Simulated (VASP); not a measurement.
# Si16Ni16H (a cell with a defect) in VASP: single point with PBE

Aim: the single point of Si16Ni16H (a cell with a defect) with PBE.

All numbers are computed with VASP 6.6.1; they aren't measurements. Logs are shortened: lines on timing, memory, paths and dates and some standing lists are left out, and cuts for length are marked.

## 1. The cell of the first run

The cell holds a defect, 33 atoms: a = 8.324 Å, b = 8.324 Å, c = 8.324 Å, α = 103.76°, β = 131.83°, γ = 95.47°.

## 2. Single point, PBE

INCAR

```
SYSTEM = Si16Ni16H
  PREC = Accurate
  ENCUT = 520
  EDIFF = 1E-6
  ISMEAR = 1
  SIGMA = 0.1
  LREAL = Auto
  LASPH = .True.
  NELM = 80
  ALGO = Normal
  ISIF = 2
  LWAVE = .False.
  LCHARG = .False.
  GGA = PE
  NBANDS = 134
```

KPOINTS

```
Automatic mesh
0
Gamma
  3 2 3
  0 0 0
```

POSCAR

```
Si16Ni16H
1.0
   -5.1384090900      3.3970616900      5.5985037400
    5.1384090900     -3.3970616900      5.5985037400
    5.1384090900      3.3970616900     -5.5985037400
Si Ni H
16 16 1
Direct
    0.1674942495      0.2073034442      0.7896510381
    0.1590499161      0.6953818729      0.2866270420
    0.6689751487      0.2083188278      0.2893165181
    0.6680020168      0.7074610850      0.7891184010
    0.3322355481      0.3000705571      0.2164015871
    0.3317146420      0.7996251991      0.7179722508
    0.8347539966      0.3002656245      0.7188427089
    0.8321002534      0.7994675304      0.2187551168
    0.3364120506      0.1384152284      0.5529006394
    0.3331251654      0.6224418378      0.0400827528
    0.8310948741      0.1193158797      0.0389191774
    0.8309318935      0.6204542284      0.5404980995
    0.1668836685      0.3879015784      0.4673858232
    0.1664376293      0.8845129530      0.9629095587
    0.6707756203      0.3879120829      0.9713859843
    0.6718532369      0.8843494938      0.4682525778
    0.4684194027      0.1014862670      0.8821542778
    0.4673215084      0.6018085055      0.3822552383
    0.9695138124      0.1012356389      0.3830349871
    0.9699528445      0.6021826667      0.8851155182
    0.0291627833      0.3995676720      0.1211509519
    0.0319550661      0.9052413386      0.6240079027
    0.5330922570      0.4070079661      0.6249647723
    0.5318633106      0.9065211751      0.1253792004
    0.0319066731      0.4142364236      0.6338836161
    0.0319634600      0.9125397791      0.1332666640
    0.5311975970      0.4142626853      0.1332563058
    0.5302448486      0.9126383076      0.6311978898
    0.4699896879      0.0965715856      0.3767343037
    0.4695437728      0.5940932936      0.8743581002
    0.9680400206      0.0915699914      0.8735920957
    0.9666624838      0.5918255188      0.3753363414
    0.3213977565      0.9341732140      0.3631182310
```

Potentials or basis: VASP PAW PBE potentials, release 64 (Si, Ni, H).

Started as:

```bash
> cat potpaw_PBE.64/Si/POTCAR potpaw_PBE.64/Ni/POTCAR potpaw_PBE.64/H/POTCAR > POTCAR
> mpirun -np 1 vasp_std > vasp.out
```

OUTCAR:

```text
SYSTEM = Si16Ni16H
   PREC = Accurate
   ENCUT = 520
   EDIFF = 1E-6
   ISMEAR = 1
   LREAL = Auto
   LASPH = .True.
   NELM = 80
   ISIF = 2
   GGA = PE

 ion  position               nearest neighbor table
   1  0.167  0.207  0.790-  22 2.29  25 2.32  27 2.33  31 2.39  19 2.41  17 2.41   7 2.66   5 2.66
                             9 3.08
   2  0.159  0.695  0.287-  33 1.98  21 2.24  32 2.34  26 2.38  28 2.39  20 2.40  18 2.40   6 2.67
                             8 2.67
   3  0.669  0.208  0.289-  24 2.29  27 2.32  25 2.33  29 2.40  17 2.41  19 2.41   5 2.68   7 2.68
                            12 3.15
   4  0.668  0.707  0.789-  23 2.27  28 2.32  26 2.33  30 2.39  18 2.41  20 2.41   6 2.68   8 2.69
                            12 3.14  11 3.14
   5  0.332  0.300  0.216-  18 2.28  29 2.32  31 2.33  27 2.38  21 2.39  23 2.42   1 2.66   3 2.68
[... 40 lines left out ...]
                            32 2.69  30 2.71
  26  0.032  0.913  0.133-  33 1.76  14 2.31   4 2.33   2 2.38   8 2.40  11 2.41   9 2.51  20 2.64
                            19 2.67  31 2.71  29 2.71
  27  0.531  0.414  0.133-  15 2.28   3 2.32   1 2.33   5 2.38  12 2.41  10 2.41  18 2.67  17 2.67
                            32 2.68  30 2.71
  28  0.530  0.913  0.631-  33 1.76  16 2.31   4 2.32   2 2.39   6 2.40  11 2.41   9 2.51  18 2.65
                            17 2.67  31 2.70  29 2.71
  29  0.470  0.097  0.377-  33 1.67   5 2.32   7 2.32   9 2.35   3 2.40  14 2.45  16 2.45  23 2.64
                            24 2.68  26 2.71  28 2.71
  30  0.470  0.594  0.874-  10 2.29   6 2.32   8 2.32   4 2.39  13 2.41  15 2.41  23 2.66  24 2.67
                            25 2.71  27 2.71
  31  0.968  0.092  0.874-  11 2.29   7 2.33   5 2.33   1 2.39  16 2.40  14 2.40  21 2.63  22 2.67
                            28 2.70  26 2.71
  32  0.967  0.592  0.375-  12 2.28   8 2.33   6 2.34   2 2.34  15 2.39  13 2.39  22 2.65  27 2.68
                            25 2.69  21 2.71
  33  0.321  0.934  0.363-  29 1.67  26 1.76  28 1.76   9 1.95   2 1.98

  LATTYP: Found a body centered orthorhombic cell.
 ALAT       =     6.7941233800
 B/A-ratio  =     1.5126039969
 C/A-ratio  =     1.6480430004

  Lattice vectors:

 A1 = (   5.1384090900,   3.3970616900,   5.5985037400)
 A2 = (  -5.1384090900,  -3.3970616900,   5.5985037400)
 A3 = (   5.1384090900,  -3.3970616900,  -5.5985037400)

Analysis of symmetry for initial positions (statically):
=====================================================================
 Subroutine PRICEL returns:
 Original cell was already a primitive cell.

 Routine SETGRP: Setting up the symmetry group for a
 body centered orthorhombic supercell.

 Subroutine GETGRP returns: Found  1 space group operations
 (whereof  1 operations were pure point group operations)
 out of a pool of  8 trial point group operations.

The static configuration has the point symmetry C_1 .

Analysis of symmetry for dynamics (positions and initial velocities):
=====================================================================
 Subroutine PRICEL returns:
 Original cell was already a primitive cell.

 Routine SETGRP: Setting up the symmetry group for a
 body centered orthorhombic supercell.

 Subroutine GETGRP returns: Found  1 space group operations
 (whereof  1 operations were pure point group operations)
 out of a pool of  8 trial point group operations.

The dynamic configuration has the point symmetry C_1 .

 Subroutine INISYM returns: Found  1 space group operations
 (whereof  1 operations are pure point group operations),
 and found     1 'primitive' translations

----------------------------------------------------------------------------------------

                                     Primitive cell

  volume of cell :     390.8986

  direct lattice vectors                    reciprocal lattice vectors
    -5.138409090  3.397061690  5.598503740     0.000000000  0.147186023  0.089309577
     5.138409090 -3.397061690  5.598503740     0.097306382  0.000000000  0.089309577
     5.138409090  3.397061690 -5.598503740     0.097306382  0.147186023  0.000000000

  length of vectors
     8.323852487  8.323852487  8.323852487     0.172162498  0.132078509  0.176443355

  position of ions in fractional coordinates (direct lattice)
     0.167494250  0.207303444  0.789651038
     0.159049916  0.695381873  0.286627042
     0.668975149  0.208318828  0.289316518
     0.668002017  0.707461085  0.789118401
[... 100 lines left out ...]
|        whereas your k-lattice is triclinic.                                 |
|                                                                             |
|     Results are often still useful ...                                      |
|                                                                             |
 -----------------------------------------------------------------------------

 WARNING: IBZKPT: internal override: KBLOWUP is changed to .FALSE.
      ... skipping the blow-up phase ...

 Subroutine IBZKPT returns following result:
 ===========================================

 Found     10 irreducible k-points:

 Following reciprocal coordinates:
            Coordinates               Weight
  0.000000  0.000000  0.000000      1.000000
  0.333333 -0.000000  0.000000      2.000000
 -0.000000  0.500000  0.000000      1.000000
  0.333333  0.500000  0.000000      2.000000
  0.000000 -0.000000  0.333333      2.000000
  0.333333 -0.000000  0.333333      2.000000
 -0.333333  0.000000  0.333333      2.000000
  0.000000  0.500000  0.333333      2.000000
  0.333333  0.500000  0.333333      2.000000
 -0.333333  0.500000  0.333333      2.000000
   k-points           NKPTS =     10   k-points in BZ     NKDIM =     10   number of bands    NBANDS=    134
   number of dos      NEDOS =    301   number of ions     NIONS =     33
   total plane-waves  NPLWV = 262144
   dimension x,y,z NGX =    64 NGY =   64 NGZ =   64
   dimension x,y,z NGXF=   128 NGYF=  128 NGZF=  128
   ions per type =              16  16   1
   NGX,Y,Z   is equivalent  to a cutoff of  12.78, 12.78, 12.78 a.u.
   NGXF,Y,Z  is equivalent  to a cutoff of  25.56, 25.56, 25.56 a.u.
 SYSTEM =  Si16Ni16H
   PREC   = accura    normal or accurate (medium, high low for compatibility)
   ISTART =      0    job   : 0-new  1-cont  2-samecut
   ICHARG =      2    charge: 1-file 2-atom 10-const
   ISPIN  =      1    spin polarized calculation?
   LNONCOLLINEAR =      F non collinear calculations
   LSORBIT =      F    spin-orbit coupling
   LASPH  =      T    aspherical Exc in radial PAW
   ENCUT  =  520.0 eV  38.22 Ry    6.18 a.u.  15.48 15.48 15.48*2*pi/ulx,y,z
   NELM   =     80;   NELMIN=  2; NELMDL= -5     # of ELM steps
   EDIFF  = 0.1E-05   stopping-criterion for ELM
   LREAL  =      T    real-space projection
   EDIFFG = 0.1E-04   stopping-criterion for IOM
   NSW    =      0    number of steps for IOM
   IBRION =     -1    ionic relax: 0-MD 1-quasi-New 2-CG
   NFREE  =      0    steps in history (QN), initial steepest desc. (CG)
   ISIF   =      2    stress and relaxation
   ISYM   =      2    0-nonsym 1-usesym 2-fastsym
   POTIM  = 0.5000    time-step for ionic-motion
   TEBEG  =    0.0;   TEEND  =   0.0 temperature during run
   PSTRESS=    0.0 pullay stress
   NELECT =     225.0000    total number of electrons
   NUPDOWN=      -1.0000    fix difference up-down
   EMIN   =  10.00;   EMAX   =-10.00  energy-range for DOS
   EFERMI =   0.00;   METHOD = LEGACY
   ISMEAR =     1;   SIGMA  =   0.10  broadening in eV -4-tet -1-fermi 0-gaus
   EFERMI_NEDOS =   21; number of points for ismear=-14 and -15
   IALGO  =     38    algorithm
   IMIX   =      4    mixing-type and parameters
     AMIX     =   0.40;   BMIX     =  1.00
     AMIX_MAG =   1.60;   BMIX_MAG =  1.00
  volume/ion in A,a.u.               =      11.85        79.94
  Fermi-wavevector in a.u.,A,eV,Ry     =   1.361803  2.573435 25.232108  1.854508
  Thomas-Fermi vector in A             =   2.488348
   LORBIT       =      0    0 simple, 1 ext, 2 COOP (PROOUT), +10 PAW based schemes
   GGA     = PE    functional components
   LHFCALC =     F    Hartree Fock is set to
   AEXX    =    0.0000 exact exchange contribution
   IVDW    =     0    specifies the selected vdW correction
   LEPSILON=     F    determine dielectric tensor
   LRPA    =     F    only Hartree local field effects (RPA)
 non-spin polarized calculation
 Methfessel and Paxton  Order N= 1 SIGMA  =   0.10
  energy-cutoff  :      520.00
  volume of cell :      390.90
 maximum number of plane-waves:     10544
 NGX is ok and might be reduce to    64
   NGX = 31   NGY = 31   NGZ = 31

 number of electron     224.9999986 magnetization

 Free energy of the ion-electron system (eV)
  ---------------------------------------------------
  ext. energy  EPLUGINS =         0.00000000
  ---------------------------------------------------
  free energy    TOTEN  =      -192.65616350 eV

  energy without entropy =     -192.64926943  energy(sigma->0) =     -192.65386548

 E-fermi :  10.5266     XC(G=0): -12.1969

 val. band max:       10.5239853196   @ k =   0.0000   0.0000   0.0000
 cond. band min:      10.5295206590   @ k =   0.3333   0.5000   0.3333
 fundamental gap:      0.0055353394
 Fermi energy:        10.5266104936

 k-point     1 :       0.0000    0.0000    0.0000
  band No.  band energies     occupation
      1      -2.7093      2.00000
      2      -0.7684      2.00000
      3      -0.7464      2.00000
      4      -0.0899      2.00000
      5       0.5990      2.00000
      6       0.7537      2.00000
[... 1259 lines left out ...]
    123      12.5797      0.00000
    124      12.7098      0.00000
 [bands above 124 left out]

------------------------ aborting loop because EDIFF is reached ----------------------------------------

  FORCE on cell =-STRESS in cart. coord.  units (eV):
  Direction    XX          YY          ZZ          XY          YZ          ZX
  --------------------------------------------------------------------------------------
  -------------------------------------------------------------------------------------
  Total        5.9027776      3.0472718      1.8024192     -0.4398223     -0.4761479      1.0264918
  in kB       24.1937356     12.4898639      7.3875820     -1.8027013     -1.9515892      4.2072854
  external PRESSURE =      14.6903938 kB  Pullay stress =       0.0000000 kB

 VOLUME and BASIS-vectors are now :
 -----------------------------------------------------------------------------
  energy-cutoff  :      520.00
  volume of cell :      390.90
      direct lattice vectors                 reciprocal lattice vectors
    -5.138409090  3.397061690  5.598503740     0.000000000  0.147186023  0.089309577
     5.138409090 -3.397061690  5.598503740     0.097306382  0.000000000  0.089309577
     5.138409090  3.397061690 -5.598503740     0.097306382  0.147186023  0.000000000

 POSITION                                       TOTAL-FORCE (eV/Angst)
 -----------------------------------------------------------------------------------
      4.26211      2.54726     -2.32256        -0.000887     -0.003182     -0.006916
      4.22870     -0.84826      3.17886        -0.002095     -0.004407      0.000783
     -0.88041      2.54770      3.29179         0.002409      0.000925     -0.000580
      4.25757      2.54664      3.28265         0.006914     -0.000010      0.012964
      0.94668      0.84440      2.32844         0.008256      0.003370     -0.002113
      6.09355      0.84947      2.31424        -0.011478     -0.001188     -0.002403
[... 25 lines left out ...]
      0.00257      2.54839      6.62388        -0.007552     -0.001490     -0.007664
      5.01454     -0.84810      4.99640         0.012304     -0.000580     -0.007772
 -----------------------------------------------------------------------------------
    total drift:                               -0.004553     -0.000939     -0.001987

  FREE ENERGIE OF THE ION-ELECTRON SYSTEM (eV)
  ---------------------------------------------------
  free  energy   TOTEN  =      -192.6561634997 eV

  energy  without entropy=     -192.6492694332  energy(sigma->0) =     -192.65386548
```

Run time: 36 min. Hardware: 1 thread of Intel Xeon Platinum 8259CL at 2.50GHz (Skylake/Cascade Lake), shared host; peak memory 0.77 GiB.

What came out:

```
Free energy            : -192.6562 eV
Pressure               : 1.5 GPa
Largest force          : 0.032 eV/Å
Band gap on the k mesh : zero (an odd number of electrons rules out a gap without spin polarisation)
```

Forces on the atoms (eV/Å):
```
Si  -0.001 -0.003 -0.007
Si  -0.002 -0.004  0.001
Si   0.002  0.001 -0.001
Si   0.007  0.000  0.013
Si   0.008  0.003 -0.002
Si  -0.011 -0.001 -0.002
Si   0.011 -0.003 -0.001
Si  -0.010  0.004 -0.002
Si  -0.015 -0.001  0.013
Si   0.007  0.001 -0.008
Si  -0.010  0.003  0.000
Si   0.001  0.004 -0.008
Si  -0.003  0.000 -0.001
Si   0.006  0.010 -0.005
Si  -0.003 -0.004  0.000
Si   0.004 -0.011 -0.002
Ni   0.018  0.005 -0.010
Ni   0.011 -0.001  0.009
Ni   0.016 -0.005 -0.007
Ni   0.010 -0.005  0.011
Ni  -0.015  0.002 -0.012
Ni  -0.014  0.001  0.014
Ni  -0.004  0.002 -0.009
Ni  -0.022  0.002  0.005
Ni   0.012  0.001  0.004
Ni   0.010  0.000 -0.005
Ni   0.012  0.002  0.006
Ni   0.008  0.003 -0.004
Ni  -0.014 -0.001  0.028
Ni  -0.009 -0.001 -0.008
Ni  -0.014 -0.001  0.004
Ni  -0.008 -0.001 -0.008
H    0.012 -0.001 -0.008
```

Stress tensor (GPa, compression positive):
```
 2.42 -0.18  0.42
-0.18  1.25 -0.20
 0.42 -0.20  0.74
```

Caveat: the k points lie up to 0.41 Å⁻¹ apart, too coarse for converged energies and pressures of a metal.
